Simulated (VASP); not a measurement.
Crystal: Co.

```
Co
1.0
     2.42715    0.00000    0.00000
    -1.21357    2.10197    0.00000
     0.00000    0.00000    3.91265
Co
2
Direct
  0.33333 0.66667 0.25000
  0.66667 0.33333 0.75000
```

Base run:

- Program: VASP 6.6.1
- Functional: r2SCAN
- Potentials or basis: VASP PAW PBE potentials, release 64 (Co)
- Cutoff: 520 eV
- k mesh: 15 × 15 × 8
- Occupations: gaussian, width 0.03 eV
- Spin: no spin polarisation

Its results: band gap on the k mesh zero (bands 9 and 10 overlap by 1.69 eV); pressure -0.8 GPa.

**Question.** After a change of settings the same cell gave: band gap on the k mesh zero (bands 9 and 10 overlap by 1.69 eV); pressure 0.2 GPa. Which change was it?
A. occupations from gaussian, width 0.03 eV to gaussian, width 0.1 eV; further incar settings from ALGO = Normal; EDIFF = 1e-06; NBANDS = 16 to ALGO = Normal; EDIFF = 1e-07; NBANDS = 16
B. occupations from gaussian, width 0.03 eV to gaussian, width 0.01 eV
C. occupations from gaussian, width 0.03 eV to fermi-dirac, width 0.1 eV

**Answer.** C.

Caveats: the PAW data sets were made with another functional, which shifts forces and pressure a little; the run has no spin polarisation.

Cost: 9 timed runs behind this (r2SCAN single point; inputs of 2 atoms) needed 2.3 to 2.6 min of wall time each (median 2.4 min), on one MPI rank of Intel Xeon Platinum 8259CL (Skylake/Cascade Lake). Launch command: `mpirun -np 1 vasp_std > vasp.out`. The hosts were shared with other jobs, which can slow a run.
